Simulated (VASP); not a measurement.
# Si2Se (Pnnm) in VASP: a series of runs

The runs below take Si2Se through relaxation of cell and atoms, single point, with PBE.

Everything below comes from runs of VASP 6.6.1. Logs are shortened: lines on timing, memory, paths and dates and some standing lists are left out, and cuts for length are marked.

**1. The cell of the first run**

Symmetry: Pnnm, No. 58, orthorhombic system. The conventional cell has a = 4.968 Å, b = 7.198 Å, c = 3.268 Å, α = 90.00°, β = 90.00°, γ = 90.00°. Si (site symmetry m) has 7 Si at 2.46 to 3.37 Å and 3 Se at 2.62 to 2.68 Å within 3.4 Å. Within 3.5 Å of Se (site symmetry 2/m) lie 6 Si at 2.62 to 2.68 Å and 2 Se at 3.27 Å.

The cell was generated, and may not be a known phase.

**2. Relaxation of cell and atoms, PBE**

The input, INCAR:

```
PREC     = Accurate       # precision mode
ENCUT    = 600            # plane-wave cutoff, eV
EDIFF    = 1E-6           # SCF threshold, eV
ISMEAR   = 0              # smearing method
SIGMA    = 0.1            # smearing width, eV
LREAL    = False          # projectors in reciprocal space
LASPH    = True           # aspherical terms in the spheres
NELM     = 60             # most SCF steps
ALGO     = Normal         # electronic algorithm
ISIF     = 3              # what is computed and relaxed
LWAVE    = False          # write WAVECAR
LCHARG   = False          # write CHGCAR
GGA      = PE             # functional
IBRION   = 2              # ionic algorithm
NSW      = 100            # ionic steps
EDIFFG   = -0.01          # ionic threshold
```

The input, KPOINTS:

```
regular mesh
0
Gamma
  8 6 12
```

The input, POSCAR:

```
Si2Se
1.0
    4.9684978612      0.0000000000      0.0000000000
    0.0000000000      7.1982608754      0.0000000000
    0.0000000000      0.0000000000      3.2676273362
Si Se
4 2
Direct
    0.1419556947      0.3596686154      0.0000000000
    0.8580443053      0.6403313846      0.0000000000
    0.6419556947      0.1403313846      0.5000000000
    0.3580443053      0.8596686154      0.5000000000
    0.0000000000      0.0000000000      0.0000000000
    0.5000000000      0.5000000000      0.5000000000
```

Potentials or basis: VASP PAW PBE potentials, release 64 (Si, Se).

Command:

```
> cat potpaw_PBE.64/Si/POTCAR potpaw_PBE.64/Se/POTCAR > POTCAR
> mpirun -np 1 vasp_std > vasp.out
```

OUTCAR:

```text
PREC = Accurate
   ENCUT = 600
   EDIFF = 1E-6
   ISMEAR = 0
   LREAL = False
   LASPH = True
   NELM = 60
   ISIF = 3
   GGA = PE
   IBRION = 2
   NSW = 100
   EDIFFG = -0.01

 ion  position               nearest neighbor table
   1  0.142  0.360  0.000-   2 2.46   6 2.62   6 2.62   5 2.68
   2  0.858  0.640  0.000-   1 2.46   6 2.62   6 2.62   5 2.68
   3  0.642  0.140  0.500-   4 2.46   5 2.62   5 2.62   6 2.68
   4  0.358  0.860  0.500-   3 2.46   5 2.62   5 2.62   6 2.68
   5  0.000  0.000  0.000-   3 2.62   4 2.62   3 2.62   4 2.62   1 2.68   2 2.68
   6  0.500  0.500  0.500-   1 2.62   2 2.62   1 2.62   2 2.62   3 2.68   4 2.68

  LATTYP: Found a simple orthorhombic cell.
 ALAT       =     3.2676273362
 B/A-ratio  =     1.5205215742
 C/A-ratio  =     2.2029014128

  Lattice vectors:

 A1 = (   0.0000000000,   0.0000000000,   3.2676273362)
 A2 = (   4.9684978612,   0.0000000000,   0.0000000000)
 A3 = (   0.0000000000,   7.1982608754,   0.0000000000)

Analysis of symmetry for initial positions (statically):
=====================================================================
 Subroutine PRICEL returns:
 Original cell was already a primitive cell.

 Routine SETGRP: Setting up the symmetry group for a
 simple orthorhombic supercell.

 Subroutine GETGRP returns: Found  8 space group operations
 (whereof  4 operations were pure point group operations)
 out of a pool of  8 trial point group operations.

The static configuration has the point symmetry C_2h.
 The point group associated with its full space group is D_2h.

Analysis of symmetry for dynamics (positions and initial velocities):
=====================================================================
 Subroutine PRICEL returns:
 Original cell was already a primitive cell.

 Routine SETGRP: Setting up the symmetry group for a
 simple orthorhombic supercell.

 Subroutine GETGRP returns: Found  8 space group operations
 (whereof  4 operations were pure point group operations)
 out of a pool of  8 trial point group operations.

The dynamic configuration has the point symmetry C_2h.
 The point group associated with its full space group is D_2h.

 Subroutine INISYM returns: Found  8 space group operations
 (whereof  4 operations are pure point group operations),
 and found     1 'primitive' translations

----------------------------------------------------------------------------------------

                                     Primitive cell

  volume of cell :     116.8652

  direct lattice vectors                    reciprocal lattice vectors
     4.968497861  0.000000000  0.000000000     0.201268075  0.000000000  0.000000000
     0.000000000  7.198260875  0.000000000     0.000000000  0.138922445  0.000000000
     0.000000000  0.000000000  3.267627336     0.000000000  0.000000000  0.306032450

  length of vectors
     4.968497861  7.198260875  3.267627336     0.201268075  0.138922445  0.306032450

  position of ions in fractional coordinates (direct lattice)
     0.141955695  0.359668615  0.000000000
     0.858044305  0.640331385  0.000000000
     0.641955695  0.140331385  0.500000000
     0.358044305  0.859668615  0.500000000
     0.000000000  0.000000000  0.000000000
     0.500000000  0.500000000  0.500000000

  ion indices of the primitive-cell ions
   primitive index   ion index
                 1           1
                 2           2
                 3           3
                 4           4
                 5           5
                 6           6

----------------------------------------------------------------------------------------

 KPOINTS: regular mesh

Automatic generation of k-mesh.
 Grid dimensions read from file:
 generate k-points for:    8    6   12

 Generating k-lattice:

  Cartesian coordinates                     Fractional coordinates (reciprocal lattice)
     0.025158509  0.000000000  0.000000000     0.125000000  0.000000000  0.000000000
     0.000000000  0.023153741  0.000000000     0.000000000  0.166666667  0.000000000
     0.000000000  0.000000000  0.025502704     0.000000000  0.000000000  0.083333333

  Length of vectors
     0.025158509  0.023153741  0.025502704

  Shift w.r.t. Gamma in fractional coordinates (k-lattice)
     0.000000000  0.000000000  0.000000000

 Subroutine IBZKPT returns following result:
 ===========================================

 Found    140 irreducible k-points:

 Following reciprocal coordinates:
            Coordinates               Weight
  0.000000  0.000000  0.000000      1.000000
  0.125000  0.000000  0.000000      2.000000
  0.250000  0.000000  0.000000      2.000000
  0.375000  0.000000  0.000000      2.000000
  0.500000  0.000000  0.000000      1.000000
  0.000000  0.166667  0.000000      2.000000
[... 16 lines left out ...]
  0.250000  0.000000  0.083333      4.000000
  0.375000  0.000000  0.083333      4.000000
 [... further k-points ...]
   k-points           NKPTS =    140   k-points in BZ     NKDIM =    140   number of bands    NBANDS=     18
   number of dos      NEDOS =    301   number of ions     NIONS =      6
   total plane-waves  NPLWV =  67200
   dimension x,y,z NGX =    40 NGY =   60 NGZ =   28
   dimension x,y,z NGXF=    80 NGYF=  120 NGZF=   56
   ions per type =               4   2
   NGX,Y,Z   is equivalent  to a cutoff of  13.38, 13.86, 14.25 a.u.
   NGXF,Y,Z  is equivalent  to a cutoff of  26.77, 27.71, 28.49 a.u.
 SYSTEM =  unknown system
   PREC   = accura    normal or accurate (medium, high low for compatibility)
   ISTART =      0    job   : 0-new  1-cont  2-samecut
   ICHARG =      2    charge: 1-file 2-atom 10-const
   ISPIN  =      1    spin polarized calculation?
   LNONCOLLINEAR =      F non collinear calculations
   LSORBIT =      F    spin-orbit coupling
   LASPH  =      T    aspherical Exc in radial PAW
   ENCUT  =  600.0 eV  44.10 Ry    6.64 a.u.   9.92 14.38  6.53*2*pi/ulx,y,z
   NELM   =     60;   NELMIN=  2; NELMDL= -5     # of ELM steps
   EDIFF  = 0.1E-05   stopping-criterion for ELM
   LREAL  =      F    real-space projection
   EDIFFG = -.1E-01   stopping-criterion for IOM
   NSW    =    100    number of steps for IOM
   IBRION =      2    ionic relax: 0-MD 1-quasi-New 2-CG
   NFREE  =      1    steps in history (QN), initial steepest desc. (CG)
   ISIF   =      3    stress and relaxation
   ISYM   =      2    0-nonsym 1-usesym 2-fastsym
   POTIM  = 0.5000    time-step for ionic-motion
   TEBEG  =    0.0;   TEEND  =   0.0 temperature during run
   PSTRESS=    0.0 pullay stress
   NELECT =      28.0000    total number of electrons
   NUPDOWN=      -1.0000    fix difference up-down
   EMIN   =  10.00;   EMAX   =-10.00  energy-range for DOS
   EFERMI =   0.00;   METHOD = LEGACY
   ISMEAR =     0;   SIGMA  =   0.10  broadening in eV -4-tet -1-fermi 0-gaus
   EFERMI_NEDOS =   21; number of points for ismear=-14 and -15
   IALGO  =     38    algorithm
   IMIX   =      4    mixing-type and parameters
     AMIX     =   0.40;   BMIX     =  1.00
     AMIX_MAG =   1.60;   BMIX_MAG =  1.00
  volume/ion in A,a.u.               =      19.48       131.44
  Fermi-wavevector in a.u.,A,eV,Ry     =   1.016793  1.921460 14.066621  1.033867
  Thomas-Fermi vector in A             =   2.150157
   LORBIT       =      0    0 simple, 1 ext, 2 COOP (PROOUT), +10 PAW based schemes
   GGA     = PE    functional components
   LHFCALC =     F    Hartree Fock is set to
   AEXX    =    0.0000 exact exchange contribution
   IVDW    =     0    specifies the selected vdW correction
   LEPSILON=     F    determine dielectric tensor
   LRPA    =     F    only Hartree local field effects (RPA)
 conjugate gradient relaxation of ions
 non-spin polarized calculation
 Gauss-broadening in eV      SIGMA  =   0.10
  energy-cutoff  :      600.00
  volume of cell :      116.87
 maximum number of plane-waves:      3934
 NGX is ok and might be reduce to    40

--------------------------------------- Ionic step        1  -------------------------------------------

 number of electron      27.9999999 magnetization

 Free energy of the ion-electron system (eV)
  ---------------------------------------------------
  ext. energy  EPLUGINS =         0.00000000
  ---------------------------------------------------
  free energy    TOTEN  =       -25.38149514 eV

  energy without entropy =      -25.36611282  energy(sigma->0) =      -25.37380398

------------------------ aborting loop because EDIFF is reached ----------------------------------------

  FORCE on cell =-STRESS in cart. coord.  units (eV):
  Direction    XX          YY          ZZ          XY          YZ          ZX
  --------------------------------------------------------------------------------------
  -------------------------------------------------------------------------------------
  Total       -0.4279361     -0.8704259      0.4015595      0.0000000      0.0000000      0.0000000
  in kB       -5.8668412    -11.9332069      5.5052278      0.0000000      0.0000000      0.0000000
  external PRESSURE =      -4.0982734 kB  Pullay stress =       0.0000000 kB
[... 225 lines left out ...]
  energy  without entropy=      -25.3757244466  energy(sigma->0) =      -25.38281502

--------------------------------------- Ionic step        7  -------------------------------------------

 number of electron      27.9999999 magnetization

 Free energy of the ion-electron system (eV)
  ---------------------------------------------------
  ext. energy  EPLUGINS =         0.00000000
  ---------------------------------------------------
  free energy    TOTEN  =       -25.38993808 eV

  energy without entropy =      -25.37577905  energy(sigma->0) =      -25.38285857

 E-fermi :   6.6631     XC(G=0): -10.1371

 val. band max:        6.6604083490   @ k =   0.2500   0.5000   0.1667
 cond. band min:       6.6781020614   @ k =   0.0000   0.5000   0.2500
 fundamental gap:      0.0176937124
 Fermi energy:         6.6630901623

 k-point     1 :       0.0000    0.0000    0.0000
  band No.  band energies     occupation
      1      -8.9265      2.00000
      2      -8.1828      2.00000
      3      -2.9734      2.00000
      4      -1.2504      2.00000
      5      -1.0640      2.00000
      6      -0.9997      2.00000
[... 10 lines left out ...]
     17       9.2295      0.00000
     18       9.5075      0.00000
[... 466 lines left out ...]
      2      -8.2047      2.00000
      3      -3.1831      2.00000
      4      -3.0930      2.00000
      5      -1.5930      2.00000
      6      -0.5076      2.00000
[... 10 lines left out ...]
     17       8.1366      0.00000
     18       8.6516      0.00000

 [... further k-points ...]
[... 5 lines left out ...]
  --------------------------------------------------------------------------------------
  -------------------------------------------------------------------------------------
  Total        0.0054380     -0.0214725      0.0009522      0.0000000      0.0000000      0.0000000
  in kB        0.0747980     -0.2953472      0.0130969      0.0000000      0.0000000      0.0000000
  external PRESSURE =      -0.0691508 kB  Pullay stress =       0.0000000 kB
[... 21 lines left out ...]
  FREE ENERGIE OF THE ION-ELECTRON SYSTEM (eV)
  ---------------------------------------------------
  free  energy   TOTEN  =       -25.3899380829 eV

  energy  without entropy=      -25.3757790488  energy(sigma->0) =      -25.38285857

 reached required accuracy - stopping structural energy minimisation
```

It took 10 min on 1 thread of Intel Xeon 6975P-C (Granite Rapids), shared host; peak memory 0.49 GiB.

Results:

| Property | Result |
| --- | --- |
| Free energy | -25.3899 eV |
| Relaxed volume | 19.41 Å³/atom |
| Relaxed cell | a = 4.944 Å, b = 7.137 Å, c = 3.301 Å, α = 90.00°, β = 90.00°, γ = 90.00° |
| Space group after relaxing (to 0.1 Å) | Pnnm (No. 58) |
| Energy gained by relaxing | 1.4 meV/atom |
| Ionic steps | 7 |
| Pressure after relaxing | 0.0 GPa |
| Largest force after relaxing | 0.007 eV/Å |
| Band gap on the k mesh | zero (bands 14 and 15 overlap by 2.28 eV) |

Forces on the atoms (eV/Å):
```
Si   0.001  0.007  0.000
Si  -0.001 -0.007  0.000
Si   0.001 -0.007  0.000
Si  -0.001  0.007  0.000
Se   0.000  0.000  0.000
Se   0.000  0.000  0.000
```

The path:
```
step  energy change (eV)  largest force (eV/Å)  pressure (GPa)  volume (Å³)
   1              0.0000                0.0621           -0.41       116.87
   2             -0.0062                0.0562            0.14       116.02
   3             -0.0066                0.0540            0.33       115.75
   4             -0.0081                0.0281            0.09       116.26
   5             -0.0083                0.0227           -0.02       116.50
   6             -0.0084                0.0122           -0.02       116.49
   7             -0.0084                0.0068           -0.01       116.48
```

Final structure:
```xyz
6
Lattice="4.9444 0.0000 0.0000 0.0000 7.1367 0.0000 0.0000 0.0000 3.3010" Properties=species:S:1:pos:R:3 pbc="T T T"
Si    0.7120    2.5626    0.0000
Si    4.2324    4.5741    3.3010
Si    3.1842    1.0058    1.6505
Si    1.7602    6.1310    1.6505
Se    0.0000    0.0000    0.0000
Se    2.4722    3.5684    1.6505
```

**3. Single point, PBE**

This run uses another cell than the first one, of 15.83 Å³/atom.

The input, INCAR:

```
ALGO = Normal ; EDIFF = 1E-7
ENCUT = 520 ; GGA = PE
ISIF = 2 ; ISMEAR = 0
LASPH = True ; LCHARG = False
LREAL = False ; LWAVE = False
NBANDS = 23 ; NELM = 80
PREC = Accurate ; SIGMA = 0.1
```

The input, KPOINTS:

```
k-points
0
Gamma
  4 4 6
```

The input, POSCAR:

```
Si2Se
1.0
    5.2781536900      0.0000000000      0.0000000000
    0.0000000000      6.0771644200      0.0000000000
    0.0000000000      0.0000000000      2.9613733100
Si Se
4 2
Direct
    0.1617000000      0.3727000100      0.0000000000
    0.8383000000      0.6272999900      0.0000000000
    0.6617000000      0.1272999900      0.5000000000
    0.3383000000      0.8727000100      0.5000000000
    0.0000000000      0.0000000000      0.0000000000
    0.5000000000      0.5000000000      0.5000000000
```

Potentials or basis: VASP PAW PBE potentials, release 64 (Si, Se).

Command:

```
> cat potpaw_PBE.64/Si/POTCAR potpaw_PBE.64/Se/POTCAR > POTCAR
> mpirun -np 1 vasp_std > vasp.out
```

It took 69 s on 1 thread of AMD EPYC 9R14 (Zen 4), shared host; peak memory 0.2 GiB.

Results (log left out):

```yaml
Free_energy: -23.5182 eV
Pressure: 22.1 GPa
Largest_force: 0.337 eV/Å
Band_gap_on_the_k_mesh: zero (bands 14 and 15 overlap by 3.23 eV)
```

Forces in eV/Å, atoms in the order of the input:
```
Si  -0.336 -0.025  0.000
Si   0.336  0.025  0.000
Si  -0.336  0.025  0.000
Si   0.336 -0.025  0.000
Se   0.000  0.000  0.000
Se   0.000  0.000  0.000
```

Stress tensor (GPa, compression positive):
```
21.65  0.00  0.00
 0.00 22.14  0.00
 0.00  0.00 22.59
```

Levels at points of the mesh, in eV from the Fermi level:
```csv
k point,band 12,band 13,band 14,band 15,band 16,band 17
"(0.00, 0.00, 0.00)",0.00,0.95,2.41,2.69,2.86,3.92
"(0.50, 0.00, 0.00)",-1.28,-0.27,-0.27,1.69,1.69,3.01
"(0.00, 0.50, 0.00)",-1.38,-0.85,-0.85,3.56,3.56,4.52
"(0.50, 0.50, 0.00)",-1.23,-1.14,-1.14,3.24,3.24,3.46
"(0.00, 0.00, 0.50)",-3.19,-2.99,-2.99,-0.34,-0.34,-0.19
"(0.50, 0.00, 0.50)",-3.03,-0.06,-0.06,0.34,0.34,2.46
"(0.00, 0.50, 0.50)",-3.82,-3.78,-3.78,-0.65,-0.65,2.27
"(0.50, 0.50, 0.50)",-1.66,-1.10,-1.10,-0.52,-0.52,0.38
```

Caveat: the cell stands under pressure.

**4. Single point, PBE**

The input, INCAR:

```
PREC = Accurate
ENCUT = 520
EDIFF = 1E-6
ISMEAR = 0
SIGMA = 0.1
LREAL = False
LASPH = True
NELM = 100
ALGO = Normal
ISIF = 2
LWAVE = False
LCHARG = True
GGA = PE
LELF = True
LVHAR = True
NBANDS = 23
```

The input, KPOINTS:

```
Automatic mesh
0
Gamma
  4 4 6
```

The input, POSCAR:

```
Si2Se
1.0
    4.9684978612      0.0000000000      0.0000000000
    0.0000000000      7.1982608754      0.0000000000
    0.0000000000      0.0000000000      3.2676273362
Si Se
4 2
Direct
    0.1419556947      0.3596686154      0.0000000000
    0.8580443053      0.6403313846      0.0000000000
    0.6419556947      0.1403313846      0.5000000000
    0.3580443053      0.8596686154      0.5000000000
    0.0000000000      0.0000000000      0.0000000000
    0.5000000000      0.5000000000      0.5000000000
```

Command:

```
> cat potpaw_PBE.64/Si/POTCAR potpaw_PBE.64/Se/POTCAR > POTCAR
> mpirun -np 1 vasp_std > vasp.out
```

It took 73 s on 1 thread of AMD EPYC 9R14 (Zen 4), shared host; peak memory 0.22 GiB.

It converged, with:

```
Free energy            : -25.3517 eV
Pressure               : 0.1 GPa
Largest force          : 0.014 eV/Å
Band gap on the k mesh : zero (bands 14 and 15 overlap by 2.15 eV)
```

Forces on the atoms (eV/Å):
```
Si   0.000 -0.014  0.000
Si   0.000  0.014  0.000
Si   0.000  0.014  0.000
Si   0.000 -0.014  0.000
Se   0.000  0.000  0.000
Se   0.000  0.000  0.000
```

Levels at points of the mesh, in eV from the Fermi level:
| k point | band 10 | band 11 | band 12 | band 13 | band 14 | band 15 | band 16 | band 17 | band 18 | band 19 |
| --- | --- | --- | --- | --- | --- | --- | --- | --- | --- | --- |
| (0.00, 0.00, 0.00) | -2.06 | -1.77 | -1.34 | -1.12 | 1.07 | 1.98 | 2.59 | 2.72 | 3.13 | 3.88 |
| (0.50, 0.00, 0.00) | -1.80 | -1.50 | -1.50 | -0.70 | -0.70 | 1.23 | 1.23 | 2.46 | 2.46 | 3.26 |
| (0.00, 0.50, 0.00) | -2.49 | -1.74 | -1.74 | -0.61 | -0.61 | 2.98 | 2.98 | 3.78 | 3.78 | 4.15 |
| (0.50, 0.50, 0.00) | -1.95 | -1.48 | -1.48 | 0.20 | 0.20 | 2.24 | 2.24 | 2.55 | 2.55 | 4.34 |
| (0.00, 0.00, 0.50) | -4.08 | -2.40 | -2.40 | -2.14 | -2.14 | -0.17 | -0.17 | 0.61 | 0.61 | 1.62 |
| (0.50, 0.00, 0.50) | -5.22 | -2.59 | -2.59 | 0.56 | 0.56 | 0.97 | 0.97 | 1.66 | 1.66 | 1.87 |
| (0.00, 0.50, 0.50) | -4.45 | -3.38 | -3.38 | -2.32 | -2.32 | -0.68 | -0.68 | 1.63 | 1.63 | 2.53 |
| (0.50, 0.50, 0.50) | -4.02 | -2.85 | -2.85 | -0.74 | -0.74 | -0.73 | -0.73 | 2.20 | 2.20 | 3.96 |

(Continued in part 2 of 2.)

The gap in the log of VASP goes by the Fermi energy; the results here count the filled bands.